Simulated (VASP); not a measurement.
**NaTe2: relaxation of cell and atoms with PBE**

Crystal: NaTe2.

```
Na Te
1.0
     3.09208   -3.09208    0.00000
     3.09208    3.09208    0.00000
    -1.54604    0.00000    4.42587
Na Te
1 2
Direct
  0.00000 0.00000 0.50000
  0.50000 0.00000 0.00000
  0.00000 0.50000 0.00000
```

```
Program                : VASP 6.6.1
Task                   : relaxation of cell and atoms
Functional             : PBE
Potentials or basis    : VASP PAW PBE potentials, release 64 (Na_pv, Te)
Cutoff                 : 600 eV
k mesh                 : 4 × 4 × 4
Occupations            : gaussian, width 0.1 eV
Spin                   : no spin polarisation
Dipole correction      : no
Further INCAR settings : ALGO = Normal; EDIFF = 1e-06; IBRION = 2; EDIFFG = -0.04; NSW = 90; ISIF = 3
```

```
Relaxed volume                        : 33.89 Å³/atom
Relaxed cell                          : a = 4.493 Å, b = 4.493 Å, c = 5.036 Å, α = 89.67°, β = 89.67°, γ = 90.01°
Space group after relaxing (to 0.1 Å) : P4/mmm (No. 123)
Energy gained by relaxing             : 213.4 meV/atom
Ionic steps                           : 16
Pressure after relaxing               : 0.0 GPa
Band gap on the k mesh                : zero (an odd number of electrons rules out a gap without spin polarisation)
```

Stress tensor (GPa, compression positive):
```
 0.10  0.00 -0.01
 0.00  0.10  0.00
-0.01  0.00 -0.13
```

The path:
```csv
step,energy change (eV),largest force (eV/Å),pressure (GPa),volume (Å³)
1,0.0000,0.0000,8.43,84.63
2,-0.4985,0.0000,-0.74,103.99
3,-0.4986,0.0000,-0.70,103.80
4,-0.5793,0.0000,-0.23,103.50
5,-0.6003,0.0000,0.36,103.11
6,-0.6004,0.0000,0.34,103.13
7,-0.6063,0.0000,-0.09,104.35
8,-0.6079,0.0000,-0.47,105.55
9,-0.6122,0.0000,-0.48,105.39
10,-0.6233,0.0000,-0.48,104.82
11,-0.6373,0.0000,-0.37,103.36
12,-0.5931,0.0000,0.52,99.08
13,-0.6384,0.0000,-0.33,103.03
14,-0.6389,0.0000,-0.22,102.70
15,-0.6400,0.0000,0.13,101.28
16,-0.6403,0.0000,0.02,101.66
```

Final structure:
```cif
data_structure
_symmetry_space_group_name_H-M 'P 1'
_symmetry_Int_Tables_number 1
_cell_length_a 4.4931
_cell_length_b 4.4931
_cell_length_c 5.0362
_cell_angle_alpha 89.671
_cell_angle_beta 89.671
_cell_angle_gamma 90.005
_cell_volume 101.66
loop_
_atom_site_label
_atom_site_type_symbol
_atom_site_fract_x
_atom_site_fract_y
_atom_site_fract_z
_atom_site_occupancy
Na1 Na 0.00000 0.00000 0.50000 1
Te1 Te 0.50000 0.00000 0.00000 1
Te2 Te 0.00000 0.50000 0.00000 1
```

Levels at points of the mesh, in eV from the Fermi level:
```tsv
k point	band 5	band 6	band 7	band 8	band 9	band 10	band 11	band 12	band 13
(0.00, 0.00, 0.00)	-9.13	-4.02	-4.02	-3.41	0.02	0.97	1.77	1.77	2.32
(0.50, 0.00, 0.00)	-11.46	-2.20	-2.05	-2.02	-1.97	-1.96	-1.65	2.69	2.93
(0.50, 0.50, 0.00)	-11.08	-5.89	-5.47	-1.67	-1.67	3.12	3.33	3.65	4.03
(0.00, 0.00, 0.50)	-9.07	-4.53	-3.96	-3.96	-0.65	1.81	1.81	2.59	4.67
(0.50, 0.00, 0.50)	-11.41	-3.05	-2.87	-2.14	-1.90	-1.90	-1.56	4.80	5.34
(0.50, 0.50, 0.50)	-11.03	-5.73	-5.37	-2.46	-2.46	1.63	2.51	3.18	3.37
```

Run time: 2.5 min on 1 thread of Intel(R) Xeon(R) 6975P-C (Granite Rapids), on a shared host, peak memory 0.24 GiB.

Caveat: the k points lie up to 0.35 Å⁻¹ apart in the final cell, too coarse for converged energies and pressures of a metal; the volume moved by over 15 % at a fixed basis, so the end points are rough; spin-orbit coupling is left out, which moves the levels of the heavy elements; an odd number of electrons without spin polarisation forces a metal; a magnetic or distorted state may lie lower.
